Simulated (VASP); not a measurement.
Runs of VASP 6.6.1 on GaAs. It takes space group F-43m (No. 216, cubic). Conventional cell: a = 5.666 Å, b = 5.666 Å, c = 5.666 Å, α = 90.00°, β = 90.00°, γ = 90.00°. Ga (site symmetry -43m) has 4 As at 2.45 Å within 3.2 Å. Within 3.2 Å of As (site symmetry -43m) lie 4 Ga at 2.45 Å. 

| task | level | potentials or basis | k mesh | cutoff (eV) | GW scheme | GW iterations | cutoff of the response function | frequency points | empty bands | gap on the mesh (eV) | pressure (GPa) |
| --- | --- | --- | --- | --- | --- | --- | --- | --- | --- | --- | --- |
| single point | PBE | VASP PAW PBE potentials, release 64 (Ga_d, As) | 8 × 8 × 8 | 500 | - | - | - | - | - | 0.47 | 2.9 |
| single point | PBE | VASP PAW PBE potentials, release 64 (Ga_d, As) | 4 × 4 × 4 | 500 | - | - | - | - | - | 0.46 | 3.2 |
| single point | LDA | VASP PAW LDA potentials, release 64 (Ga_d, As) | 4 × 4 × 4 | 500 | - | - | - | - | - | 0.26 | (b) |
| single point | r2SCAN | VASP PAW PBE potentials, release 64 (Ga_d, As) | 4 × 4 × 4 | 550 | - | - | - | - | - | 0.94 | (a) |
| single point | PBE | VASP PAW PBE potentials, release 64 (Ga_d, As) | 6 × 6 × 6 | 500 | - | - | - | - | - | 0.47 | 2.9 |
| single point | r2SCAN | VASP PAW PBE potentials, release 64 (Ga_d, As) | 2 × 2 × 2 | 550 | - | - | - | - | - | 0.90 | 6.0 |

Alike in all rows: no spin polarisation; cell as given; smearing gaussian 0.01 eV.

Fill in the values left out.

(a) 0.4; (b) -1.8.

Caveats: some runs use coarse meshes; the PAW data sets were made with another functional, which shifts forces and pressure a little (some runs).

A k mesh can miss the band edges, and the runs leave out spin-orbit coupling on As, Ga.

Wall-clock times with 2 atoms in the input: LDA single point, 11 s; PBE single point (3 runs), 10 to 20 s each; r2SCAN single point (2 runs), 31 to 39 s each. They ran on one MPI rank of Intel Xeon 6975P-C. Launch command: `mpirun -np 1 vasp_std > vasp.out`. This isn't a like-for-like benchmark. The hosts were shared, so the times are rough.
